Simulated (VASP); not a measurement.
# MnGa7Sb8 (P1) in VASP: single point with PBEsol+U

Aim: the single point of MnGa7Sb8 with PBEsol+U.

Program: VASP 6.6.1. These are calculated values, not measurements. Logs are shortened: lines on timing, memory, paths and dates and some standing lists are left out, and cuts for length are marked.

### 1 The cell of the first run

The typed cell holds 16 atoms: a = 8.652 Å, b = 8.652 Å, c = 8.652 Å, α = 60.00°, β = 60.00°, γ = 60.00°.

### 2 Single point, PBEsol+U, collinear spin, ferromagnetic start

INCAR reads:

```
SYSTEM = MnGa7Sb8
ALGO = Normal
EDIFF = 1E-6
ENCUT = 520
GGA = PS
ISIF = 2
ISMEAR = 0
ISPIN = 2
KPAR = 8
LASPH = .True.
LCHARG = .False.
LDAU = .True.
LDAUJ = 0 0 0
LDAUL = 2 -1 -1
LDAUPRINT = 1
LDAUTYPE = 2
LDAUU = 3.5 0 0
LMAXMIX = 4
LORBIT = 11
LREAL = Auto
LWAVE = .False.
MAGMOM = 4 0 0 0 0 0 0 0 0 0 0 0 0 0 0 0
NBANDS = 90
NELM = 150
PREC = Accurate
SIGMA = 0.05
```

KPOINTS reads:

```
k-points
0
Gamma
  3 3 3
  0 0 0
```

POSCAR reads:

```
MnGa7Sb8
1.0
    0.0000000000      6.1180000000      6.1180000000
    6.1180000000      0.0000000000      6.1180000000
    6.1180000000      6.1180000000      0.0000000000
Mn Ga Sb
1 7 8
Direct
    0.0003982225     -0.0001519846      0.0007050131
    0.0017786736      0.0014909081      0.4986191140
    0.0014995754      0.4990331109      0.0020833062
    0.0020331421      0.4977705205      0.4990396216
    0.4983195099      0.0019749621      0.0020389475
    0.4983171436      0.0018425486      0.4990145060
    0.4986210393      0.4977752479      0.0020304215
    0.5002542269      0.5005211120      0.4998638446
    0.1256939665      0.1263261393      0.1259979220
    0.1257654402      0.1252062540      0.6236652422
    0.1260041396      0.6228392956      0.1263930446
    0.1245803041      0.6251185898      0.6256632004
    0.6233338437      0.1252605508      0.1262668763
    0.6252771907      0.1248490433      0.6255696809
    0.6250927842      0.6255145648      0.1243751416
    0.6254755041      0.6252875856      0.6254832277
```

Potentials or basis: VASP PAW PBE potentials, release 64 (Mn_pv, Ga_d, Sb).

Started as:

```console
$ cat potpaw_PBE.64/Mn_pv/POTCAR potpaw_PBE.64/Ga_d/POTCAR potpaw_PBE.64/Sb/POTCAR > POTCAR
$ mpirun -np 8 vasp_std > vasp.out
```

OUTCAR:

```text
SYSTEM = MnGa7Sb8
   EDIFF = 1E-6
   ENCUT = 520
   GGA = PS
   ISIF = 2
   ISMEAR = 0
   ISPIN = 2
   LASPH = .True.
   LORBIT = 11
   LREAL = Auto
   NELM = 150
   PREC = Accurate

 ion  position               nearest neighbor table
   1  0.000  1.000  0.001-  11 2.66  10 2.66  13 2.66   9 2.66
   2  0.002  0.001  0.499-   9 2.63  10 2.63  12 2.66  14 2.66
   3  0.001  0.499  0.002-  11 2.63   9 2.63  15 2.66  12 2.66
   4  0.002  0.498  0.499-  10 2.63  11 2.63  12 2.66  16 2.66
   5  0.498  0.002  0.002-  13 2.63   9 2.63  15 2.66  14 2.66
   6  0.498  0.002  0.499-  10 2.63  13 2.63  14 2.66  16 2.66
[... 8 lines left out ...]
  15  0.625  0.626  0.124-   8 2.65   3 2.66   5 2.66   7 2.66
  16  0.625  0.625  0.625-   8 2.65   7 2.66   6 2.66   4 2.66

  LATTYP: Found a face centered cubic cell.
 ALAT       =    12.2360000000

  Lattice vectors:

 A1 = (   0.0000000000,   6.1180000000,   6.1180000000)
 A2 = (   6.1180000000,   0.0000000000,   6.1180000000)
 A3 = (   6.1180000000,   6.1180000000,   0.0000000000)

Analysis of symmetry for initial positions (statically):
=====================================================================
 Subroutine PRICEL returns:
 Original cell was already a primitive cell.

 Routine SETGRP: Setting up the symmetry group for a
 face centered cubic supercell.

 Subroutine GETGRP returns: Found  1 space group operations
 (whereof  1 operations were pure point group operations)
 out of a pool of 48 trial point group operations.

The static configuration has the point symmetry C_1 .

Analysis of symmetry for dynamics (positions and initial velocities):
=====================================================================
 Subroutine PRICEL returns:
 Original cell was already a primitive cell.

 Routine SETGRP: Setting up the symmetry group for a
 face centered cubic supercell.

 Subroutine GETGRP returns: Found  1 space group operations
 (whereof  1 operations were pure point group operations)
 out of a pool of 48 trial point group operations.

The dynamic configuration has the point symmetry C_1 .

Analysis of structural, dynamic, and magnetic symmetry:
=====================================================================
 Subroutine PRICEL returns:
 Original cell was already a primitive cell.

 Routine SETGRP: Setting up the symmetry group for a
 face centered cubic supercell.

 Subroutine GETGRP returns: Found  1 space group operations
 (whereof  1 operations were pure point group operations)
 out of a pool of 48 trial point group operations.

The overall configuration has the point symmetry C_1 .

 Subroutine INISYM returns: Found  1 space group operations
 (whereof  1 operations are pure point group operations),
 and found     1 'primitive' translations

----------------------------------------------------------------------------------------

                                     Primitive cell

  volume of cell :     457.9926

  direct lattice vectors                    reciprocal lattice vectors
     0.000000000  6.118000000  6.118000000    -0.081726054  0.081726054  0.081726054
     6.118000000  0.000000000  6.118000000     0.081726054 -0.081726054  0.081726054
     6.118000000  6.118000000  0.000000000     0.081726054  0.081726054 -0.081726054

  length of vectors
     8.652158575  8.652158575  8.652158575     0.141553678  0.141553678  0.141553678

  position of ions in fractional coordinates (direct lattice)
     0.000398223  0.999848015  0.000705013
     0.001778674  0.001490908  0.498619114
     0.001499575  0.499033111  0.002083306
     0.002033142  0.497770520  0.499039622
     0.498319510  0.001974962  0.002038947
     0.498317144  0.001842549  0.499014506
[... 8 lines left out ...]
     0.625092784  0.625514565  0.124375142
     0.625475504  0.625287586  0.625483228

  ion indices of the primitive-cell ions
   primitive index   ion index
[... 107 lines left out ...]
   LHFCALC =     F    Hartree Fock is set to
   AEXX    =    0.0000 exact exchange contribution
   IVDW    =     0    specifies the selected vdW correction
   LEPSILON=     F    determine dielectric tensor
   LRPA    =     F    only Hartree local field effects (RPA)
 spin polarized calculation
 Gauss-broadening in eV      SIGMA  =   0.05
  energy-cutoff  :      520.00
  volume of cell :      457.99
 maximum number of plane-waves:     12339
   NGX = 33   NGY = 33   NGZ = 33

atom =   1  type =  1  l = 2

 onsite density matrix

spin component  1

  0.9073 -0.0000  0.0000 -0.0000 -0.0000
 -0.0000  0.9073 -0.0000 -0.0000 -0.0000
  0.0000 -0.0000  0.9171 -0.0000  0.0000
 -0.0000 -0.0000 -0.0000  0.9073 -0.0000
 -0.0000 -0.0000  0.0000 -0.0000  0.9171

spin component  2

  0.0997 -0.0000 -0.0001 -0.0000  0.0002
 -0.0000  0.0997  0.0002  0.0000  0.0001
 -0.0001  0.0002  0.0180  0.0001 -0.0000
 -0.0000  0.0000  0.0001  0.0998  0.0001
  0.0002  0.0001 -0.0000  0.0001  0.0180

 occupancies and eigenvectors

  o =  0.0180  v =  0.0000  0.0000  0.0000  0.0000  0.0000  0.0016  0.0027 -0.5678  0.0023 -0.8231      0.0000  0.0000  0.0000  0.0000  0.0000  0.0000  0.0000  0.0000  0.0000  0.0000
  o =  0.0180  v =  0.0000  0.0000  0.0000  0.0000  0.0000 -0.0021  0.0017 -0.8231  0.0003  0.5678      0.0000  0.0000  0.0000  0.0000  0.0000  0.0000  0.0000  0.0000  0.0000  0.0000
  o =  0.0997  v =  0.0000  0.0000  0.0000  0.0000  0.0000 -0.6802 -0.7178 -0.0018 -0.1485 -0.0029      0.0000  0.0000  0.0000  0.0000  0.0000  0.0000  0.0000  0.0000  0.0000  0.0000
  o =  0.0997  v =  0.0000  0.0000  0.0000  0.0000  0.0000  0.5950 -0.6590 -0.0017  0.4601  0.0015      0.0000  0.0000  0.0000  0.0000  0.0000  0.0000  0.0000  0.0000  0.0000  0.0000
  o =  0.0998  v =  0.0000  0.0000  0.0000  0.0000  0.0000 -0.4281  0.2246  0.0024  0.8754  0.0007      0.0000  0.0000  0.0000  0.0000  0.0000  0.0000  0.0000  0.0000  0.0000  0.0000
  o =  0.9072  v = -0.4189 -0.6741 -0.0018 -0.6084 -0.0024  0.0000  0.0000  0.0000  0.0000  0.0000      0.0000  0.0000  0.0000  0.0000  0.0000  0.0000  0.0000  0.0000  0.0000  0.0000
  o =  0.9073  v =  0.7924  0.0558 -0.0005 -0.6074  0.0010  0.0000  0.0000  0.0000  0.0000  0.0000      0.0000  0.0000  0.0000  0.0000  0.0000  0.0000  0.0000  0.0000  0.0000  0.0000
  o =  0.9073  v = -0.4433  0.7366  0.0009 -0.5108 -0.0006  0.0000  0.0000  0.0000  0.0000  0.0000      0.0000  0.0000  0.0000  0.0000  0.0000  0.0000  0.0000  0.0000  0.0000  0.0000
  o =  0.9171  v = -0.0013  0.0008 -0.8035  0.0001  0.5953  0.0000  0.0000  0.0000  0.0000  0.0000      0.0000  0.0000  0.0000  0.0000  0.0000  0.0000  0.0000  0.0000  0.0000  0.0000
  o =  0.9171  v =  0.0016  0.0020 -0.5953  0.0015 -0.8035  0.0000  0.0000  0.0000  0.0000  0.0000      0.0000  0.0000  0.0000  0.0000  0.0000  0.0000  0.0000  0.0000  0.0000  0.0000

 number of electron     143.9999985 magnetization       4.0124085

 Free energy of the ion-electron system (eV)
  ---------------------------------------------------
  ext. energy  EPLUGINS =         0.00000000
  ---------------------------------------------------
  free energy    TOTEN  =       -68.37253498 eV

  energy without entropy =      -68.36629179  energy(sigma->0) =      -68.36941338

 E-fermi :   4.5424     XC(G=0):  -9.2657

 val. band max:        4.4867581120   @ k =   0.0000   0.0000   0.0000
 cond. band min:       4.5555705882   @ k =   0.3333   0.3333  -0.3333
 fundamental gap:      0.0688124762
 Fermi energy:         4.5424328422

 spin component 1

 k-point     1 :       0.0000    0.0000    0.0000
  band No.  band energies     occupation
      1     -45.9922      1.00000
      2     -45.9920      1.00000
      3     -45.9916      1.00000
      4     -10.3402      1.00000
      5     -10.3400      1.00000
      6     -10.3399      1.00000
[... 1207 lines left out ...]
     83       7.7479      0.00000
     84       7.8260      0.00000
 Fermi energy:         4.5424328422

 spin component 2

 k-point     1 :       0.0000    0.0000    0.0000
  band No.  band energies     occupation
      1     -41.4991      1.00000
      2     -41.4990      1.00000
      3     -41.4989      1.00000
      4     -10.3416      1.00000
      5     -10.3414      1.00000
      6     -10.3413      1.00000
[... 1207 lines left out ...]
     83       7.8608      0.00000
     84       7.9564      0.00000
 [bands above 84 left out]

------------------------ aborting loop because EDIFF is reached ----------------------------------------

  FORCE on cell =-STRESS in cart. coord.  units (eV):
  Direction    XX          YY          ZZ          XY          YZ          ZX
  --------------------------------------------------------------------------------------
  -------------------------------------------------------------------------------------
  Total        0.8818409      0.8792145      0.8800916     -0.0042205     -0.0007100      0.0107421
  in kB        3.0849095      3.0757213      3.0787898     -0.0147645     -0.0024837      0.0375785
  external PRESSURE =       3.0798069 kB  Pullay stress =       0.0000000 kB

 VOLUME and BASIS-vectors are now :
 -----------------------------------------------------------------------------
  energy-cutoff  :      520.00
  volume of cell :      457.99
      direct lattice vectors                 reciprocal lattice vectors
     0.000000000  6.118000000  6.118000000    -0.081726054  0.081726054  0.081726054
     6.118000000  0.000000000  6.118000000     0.081726054 -0.081726054  0.081726054
     6.118000000  6.118000000  0.000000000     0.081726054  0.081726054 -0.081726054

 POSITION                                       TOTAL-FORCE (eV/Angst)
 -----------------------------------------------------------------------------------
      6.12138      0.00675      6.11951         0.001263     -0.001061      0.000791
      3.05967      3.06143      0.02000         0.004860     -0.001173     -0.016493
      3.06583      0.02192      3.06226        -0.003772     -0.015248     -0.002961
      6.09848      3.06556      3.05780         0.024145     -0.005315      0.000576
      0.02456      3.06119      3.06080        -0.021784     -0.004078     -0.002689
      3.06424      6.10168      3.05998        -0.005371      0.022257      0.002872
[... 8 lines left out ...]
      4.58783      4.58524      7.65122        -0.000694     -0.000845      0.002352
      7.65222      7.65337      7.65217         0.001190      0.003918     -0.000473
 -----------------------------------------------------------------------------------
    total drift:                                0.003979      0.004055      0.005448

  FREE ENERGIE OF THE ION-ELECTRON SYSTEM (eV)
  ---------------------------------------------------
  free  energy   TOTEN  =       -68.3725349751 eV

  energy  without entropy=      -68.3662917885  energy(sigma->0) =      -68.36941338

 total charge

# of ion       s       p       d       tot
------------------------------------------
    1        0.326   6.236   4.873  11.435
    2        0.909   0.764   9.963  11.636
    3        0.909   0.764   9.963  11.636
    4        0.909   0.763   9.963  11.635
    5        0.909   0.764   9.963  11.636
    6        0.909   0.763   9.963  11.635
[... 8 lines left out ...]
   15        1.131   1.329   0.027   2.486
   16        1.131   1.328   0.027   2.486
--------------------------------------------------
tot         15.741  22.313  74.823 112.878

 magnetization (x)

# of ion       s       p       d       tot
------------------------------------------
    1        0.044   0.046   4.211   4.301
    2        0.006  -0.003  -0.003   0.000
    3        0.006  -0.003  -0.003   0.000
    4        0.006  -0.003  -0.003   0.000
    5        0.006  -0.003  -0.003   0.000
    6        0.006  -0.003  -0.003   0.000
[... 8 lines left out ...]
   15        0.000  -0.017  -0.000  -0.017
   16        0.000  -0.017  -0.000  -0.017
--------------------------------------------------
tot          0.076  -0.356   4.203   3.924
```

It took 6 min on 8 MPI ranks of AMD EPYC 7R43 (Zen 3), shared host; peak memory 1.2 GiB.

What came out:

```yaml
Free_energy: -68.3725 eV
Pressure: 0.3 GPa
Largest_force: 0.026 eV/Å
Band_gap_on_the_k_mesh: zero (filled and empty bands overlap)
Net_moment: 4.01 μB per cell
Site_moments: Mn +4.30; Ga +0.00, -0.00 (each value once); Sb -0.08, -0.02 (each value once) μB
Valence_electrons_inside_the_program's_atomic_spheres: Mn 11.44; Ga 11.64, 11.63 (each value once); Sb 2.51, 2.49 (each value once)
```

Forces on the atoms (eV/Å):
```
Mn   0.001 -0.001  0.001
Ga   0.005 -0.001 -0.016
Ga  -0.004 -0.015 -0.003
Ga   0.024 -0.005  0.001
Ga  -0.022 -0.004 -0.003
Ga  -0.005  0.022  0.003
Ga   0.001 -0.005  0.026
Ga   0.003  0.005 -0.006
Sb  -0.010 -0.009 -0.011
Sb   0.009  0.008 -0.011
Sb   0.008 -0.013  0.010
Sb  -0.003  0.000  0.001
Sb  -0.006  0.015  0.009
Sb  -0.002  0.000 -0.002
Sb  -0.001 -0.001  0.002
Sb   0.001  0.004  0.000
```

Eigenvalues of the final occupation matrices:
```
    site  spin  trace               eigenvalues
site 1 d     1   4.56  0.91 0.91 0.91 0.92 0.92
site 1 d     2   0.34  0.02 0.02 0.10 0.10 0.10
```

Caveat: the PAW data sets were made with another functional, which shifts forces and pressure a little; spin-orbit coupling is left out, which moves the levels of the heavy elements; a cell with one magnetic atom can't hold antiferromagnetic order, which such compounds often take; the U is typed as a test and isn't derived for this compound. The state reached can hang on the start; a lower one may exist.

The gap in the log of VASP goes by the Fermi energy; the results here count the filled bands.